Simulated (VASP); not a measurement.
A run of VASP 6.6.1 is set up as follows.

File POSCAR:

```
Lu
1.0
    3.1900000000      0.0000000000      0.0000000000
    0.0000000000      3.1900000000      0.0000000000
    0.0000000000      0.0000000000      3.1900000000
Lu
1
Direct
    0.0000000000      0.0000000000      0.0000000000
```

File INCAR.step1:

```
ALGO = Normal ; EDIFF = 1E-4
ENCUT = 600 ; GGA = PE
ISMEAR = -1 ; LASPH = T
LCHARG = F ; LREAL = F
LWAVE = T ; NELM = 100
PREC = Accurate ; SIGMA = 0.1
```

Contents of INCAR.step2:

```
ALGO = Normal ; EDIFF = 1E-7
EDIFFG = -0.01 ; ENCUT = 600
IBRION = 2 ; ISIF = 3
ISMEAR = -1 ; ISTART = 1
LASPH = T ; LCHARG = F
LMIXTAU = T ; LREAL = F
LWAVE = F ; METAGGA = R2SCAN
NELM = 100 ; NSW = 80
PREC = Accurate ; PSTRESS = 200.0
SIGMA = 0.1
```

KPOINTS

```
k-points
0
Gamma
  7 7 7
```

Potentials or basis: VASP PAW PBE potentials, release 64 (Lu).

Run with:

```console
$ cat potpaw_PBE.64/Lu/POTCAR > POTCAR
$ cp INCAR.step1 INCAR
$ mpirun -np 1 vasp_std > vasp.out
$ cp INCAR.step2 INCAR
$ mpirun -np 1 vasp_std > vasp.out
```

(1) Predict the relaxed volume.

(2) Estimate the space group after relaxing (to 0.1 Å).

(3) What does it give for the relaxed cell?

(4) What does it give for the band gap on the k mesh?

## Answers

(1) 22.41 Å³/atom.

(2) Pm-3m (No. 221).

(3) a = 2.819 Å, b = 2.819 Å, c = 2.819 Å, α = 90.00°, β = 90.00°, γ = 90.00°.

(4) zero (an odd number of electrons rules out a gap without spin polarisation).

Caveat: the cell is relaxed towards a set pressure, so the run minimises the enthalpy, not the energy; the volume moved by over 15 % at a fixed basis, so the end points are rough; the PAW data sets were made with another functional, which shifts forces and pressure a little; spin-orbit coupling is left out, which moves the levels of the heavy elements.

The r2SCAN cell relaxation behind this took 5.8 min (wall time) on one MPI rank of Intel Xeon 8481C. The host was shared with other jobs, which can slow a run.
